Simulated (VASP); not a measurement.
Wanted: the native input for a VASP 6.6.1 run.

| Item | Value |
| --- | --- |
| Task | relaxation of cell and atoms |
| Functional | PBE |
| Potentials or basis | VASP PAW PBE potentials, release 64 (Zr_sv, B) |
| Cutoff | 500 eV |
| k mesh | 8 × 8 × 6 |
| Occupations | methfessel-paxton, width 0.05 eV |
| Spin | no spin polarisation |
| Dipole correction | no |
| Further INCAR settings | ALGO = Normal; EDIFF = 1e-07; IBRION = 2; EDIFFG = -0.01; NSW = 60; ISIF = 3 |

The structure of ZrB2 lies in POSCAR:

```
ZrB2
1.0
    3.1713453423      0.0000000000      0.0000000000
   -1.5856726712      2.7464656306      0.0000000000
    0.0000000000      0.0000000000      3.5414534700
Zr B
1 2
Direct
    0.0000000000      0.0000000000      0.0000000000
    0.3333333333      0.6666666667      0.5000000000
    0.6666666667      0.3333333333      0.5000000000
```

The input as run:

INCAR

```
PREC = Accurate
ENCUT = 500
EDIFF = 1E-7
ISMEAR = 1
SIGMA = 0.05
LREAL = False
LASPH = True
NELM = 120
ALGO = Normal
ISIF = 3
LWAVE = False
LCHARG = False
GGA = PE
IBRION = 2
NSW = 60
EDIFFG = -0.01
GGA_COMPAT = False
NELMIN = 4
```

KPOINTS

```
regular mesh
0
Gamma
  8 8 6
```

Potentials or basis: VASP PAW PBE potentials, release 64 (Zr_sv, B).

Run with:

```console
$ cat potpaw_PBE.64/Zr_sv/POTCAR potpaw_PBE.64/B/POTCAR > POTCAR
$ mpirun -np 1 vasp_std > vasp.out
```

Results of the run:

```json
{
 "Relaxed volume": "10.29 Å³/atom",
 "Relaxed cell": "a = 3.172 Å, b = 3.172 Å, c = 3.543 Å, α = 90.00°, β = 90.00°, γ = 120.00°",
 "Space group after relaxing (to 0.1 Å)": "P6/mmm (No. 191)",
 "Energy gained by relaxing": "0.0 meV/atom",
 "Ionic steps": "3",
 "Pressure after relaxing": "0.0 GPa",
 "Band gap on the k mesh": "zero (bands 9 and 10 overlap by 0.58 eV)"
}
```

Run time: 25 s on 1 thread of Intel Xeon 8481C, on a shared host, peak memory 0.15 GiB.
